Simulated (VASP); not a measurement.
A run of VASP 6.6.1:

File POSCAR:

```
Al2Cu
1.0
    4.0880282815      0.0000000000      0.0000000000
    0.0000000000      4.0880282815      0.0000000000
    0.0000000000      0.0000000000      2.8513253939
Al Cu
2 1
Direct
    0.5000000000      0.0000000000      0.5000000000
    0.0000000000      0.5000000000      0.5000000000
   -0.0518910388     -0.0518910388     -0.1052142280
```

INCAR.step1

```
ALGO = Normal
EDIFF = 1E-4
ENCUT = 520
GGA = PE
ISMEAR = 0
LASPH = True
LCHARG = False
LREAL = False
LWAVE = True
NBANDS = 16
NELM = 60
PREC = Accurate
SIGMA = 0.15
```

File INCAR.step2:

```
ALGO = Normal
EDIFF = 1E-6
ENCUT = 520
ISIF = 2
ISMEAR = 0
ISTART = 1
LASPH = True
LCHARG = False
LMIXTAU = True
LREAL = False
LWAVE = False
METAGGA = R2SCAN
NBANDS = 16
NELM = 60
PREC = Accurate
SIGMA = 0.15
```

File KPOINTS:

```
k-points
0
Gamma
  12 12 16
```

Potentials or basis: VASP PAW PBE potentials, release 64 (Al, Cu).

Command:

```console
$ cat potpaw_PBE.64/Al/POTCAR potpaw_PBE.64/Cu/POTCAR > POTCAR
$ cp INCAR.step1 INCAR
$ mpirun -np 1 vasp_std > vasp.out
$ cp INCAR.step2 INCAR
$ mpirun -np 1 vasp_std > vasp.out
```

Hardware: 1 thread of Intel(R) Xeon(R) 6975P-C (Granite Rapids), with other jobs on the host.

How long does it take, and how much memory?

It took 14 min on 1 thread of Intel(R) Xeon(R) 6975P-C (Granite Rapids), with other jobs on the host, peak memory 0.54 GiB. Counts: k points 632.
